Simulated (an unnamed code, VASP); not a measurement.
## Two plane-wave programs on MoOs

The input INCAR:

```
ALGO = Normal ; EDIFF = 1E-6
ENCUT = 520 ; ISIF = 2
ISMEAR = 1 ; LASPH = True
LCHARG = False ; LREAL = False
LWAVE = False ; NBANDS = 18
NELM = 100 ; PREC = Accurate
SIGMA = 0.05
```

Contents of KPOINTS:

```
k-points
0
Gamma
  9 9 5
```

File POSCAR:

```
MoOs
1.0
    2.7817556900      0.0000000000      0.0000000000
   -1.3908778400      2.4090710900      0.0000000000
    0.0000000000      0.0000000000      4.5070550000
Mo Os
1 1
Direct
    0.7044219188      0.3624788623      0.4745651108
    0.3708866885      0.6930037746     -0.0248319446
```

Input for the unnamed code:

```yaml
crystal:
  lattice:
    - [2.78175569, 0.0, 0.0]
    - [-1.39087784, 2.40907109, 0.0]
    - [0.0, 0.0, 4.507055]
  atoms:
    - { symbol: Mo, position: [0.704421918814834, 0.36247886228272047, 0.47456511082542696] }
    - { symbol: Os, position: [0.37088668854519313, 0.6930037745834114, -0.024831944637554122] }
basis:
  ecutwfc: 653.073269903712
  xc_grid: 1
kpoints:
  mp_grid:
    grid: [9, 9, 5]
hamiltonian:
  xc: lda
scf:
  convergence:
    dr2_threshold: 1.0e-06
  occupations:
    method: cold
    width: 0.05
output:
  forces: true
```

Alike in both runs: task single point; functional LDA; k mesh 9 × 9 × 5; no spin polarisation.

|  | VASP | unnamed code |
| --- | --- | --- |
| version | VASP 6.6.1 | unnamed code |
| potentials or method | VASP PAW LDA potentials, release 64 (Mo_sv, Os), cutoff 520 eV | plane waves, PAW |
| occupations | methfessel-paxton of order 1, width 0.05 eV | cold, width 0.05 eV |
| valence electrons in the cell | 22 | 30 |

```tsv
	VASP	unnamed code	unnamed code less VASP
rms of the force components (eV/Å)	0.023	0.023	+0.0001
```

LDA's correlation is that of Perdew and Zunger in VASP and of Perdew and Wang (1992) in the unnamed code. Atom by atom the forces differ by 0.001 eV/Å (rms over components). VASP's potentials hold 22 valence electrons a cell and the unnamed code's 30, so a difference there can come from the potentials and not from the codes. The unnamed code's warnings: force scf threshold loose.

Spin-orbit coupling is off throughout.
